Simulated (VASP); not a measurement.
Crystal: GaAs.

```
Ga As
1.0
     0.00000    2.83308    2.83308
     2.83308    0.00000    2.83308
     2.83308    2.83308    0.00000
Ga As
1 1
Direct
  0.00000 0.00000 0.00000
  0.25000 0.25000 0.25000
```

Base run:

- Program: VASP 6.6.1
- Functional: PBE
- Potentials or basis: VASP PAW PBE potentials, release 64 (Ga_d, As)
- Cutoff: 500 eV
- k mesh: 6 × 6 × 6
- Occupations: gaussian, width 0.01 eV
- Spin: no spin polarisation

Its results: band gap on the k mesh 0.47 eV; pressure 2.9 GPa.

The run is repeated on the same cell with these changes: functional from PBE to r2SCAN; cutoff from 500 eV to 550 eV; k mesh from 6 × 6 × 6 to 4 × 4 × 4. What comes out?

Band gap on the k mesh 0.94 eV; pressure 0.4 GPa.

Several settings changed at once.

Caveats: some runs use coarse meshes; semilocal functionals underestimate gaps, and a narrow one can read as zero (at least some runs); the PAW data sets were made with another functional, which shifts forces and pressure a little (at least some runs).

A k mesh can miss the band edges.

Wall times with 2 atoms in the input: PBE single point, 14 s; r2SCAN single point, 32 s. They ran on one MPI rank of Intel Xeon 8481C. Launch command: `mpirun -np 1 vasp_std > vasp.out`. Each time covers all that its run computed. The hosts were shared, so the times are rough.
